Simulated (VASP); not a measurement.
**LaSi3S3: single point with PBE**

Crystal: LaSi3S3.

```
CELL_PARAMETERS angstrom
2.63487 1.52124 5.75627
-2.63487 1.52124 5.75627
0.00000 -3.04248 5.75627
ATOMIC_POSITIONS crystal
La 0.50000 0.50000 0.50000
Si 0.50000 0.50000 0.00000
Si 0.00000 0.50000 0.50000
Si 0.50000 0.00000 0.50000
S 0.78464 0.78464 0.78464
S 0.21536 0.21536 0.21536
S 0.00000 0.00000 0.00000
```

The cell was generated, and may not be a known phase.

```json
{
  "Program": "VASP 6.6.1",
  "Task": "single point",
  "Functional": "PBE",
  "Potentials or basis": "VASP PAW PBE potentials, release 64 (La, Si, S)",
  "Cutoff": "500 eV",
  "k mesh": "6 × 6 × 6",
  "Occupations": "gaussian, width 0.1 eV",
  "Spin": "no spin polarisation",
  "Dipole correction": "no",
  "Further INCAR settings": "ALGO = Normal; EDIFF = 1e-06; NBANDS = 30"
}
```

| Property | Result |
| --- | --- |
| Pressure | 0.0 GPa |
| Largest force | 0.020 eV/Å |
| Band gap on the k mesh | zero (an odd number of electrons rules out a gap without spin polarisation) |

Forces on the atoms (eV/Å):
```
La   0.000  0.000  0.000
Si   0.000  0.000  0.000
Si   0.000  0.000  0.000
Si   0.000  0.000  0.000
S    0.000  0.000  0.020
S    0.000  0.000 -0.020
S    0.000  0.000  0.000
```

Levels at points of the mesh, in eV from the Fermi level:
```
           k point  band 17  band 18  band 19  band 20  band 21  band 22  band 23  band 24  band 25  band 26
(0.00, 0.00, 0.00)    -3.30    -3.30    -2.94    -1.33     1.08     1.08     1.42     1.46     1.47     1.47
(0.50, 0.00, 0.00)    -2.77    -1.83    -1.11    -0.54    -0.49     0.38     0.91     1.08     1.25     1.38
(0.50, 0.50, 0.00)    -2.28    -2.18    -1.91    -1.45    -0.94     0.61     0.97     1.11     1.40     1.42
(0.50, 0.50, 0.50)    -2.54    -2.28    -1.53    -1.53    -0.06    -0.06     1.46     1.49     1.49     1.50
```

Run time: 3.3 min on 1 thread of Intel Xeon 8481C, on a shared host, peak memory 0.4 GiB.

Caveat: spin-orbit coupling is left out, which moves the levels of the heavy elements; an odd number of electrons without spin polarisation forces a metal; a magnetic or distorted state may lie lower.
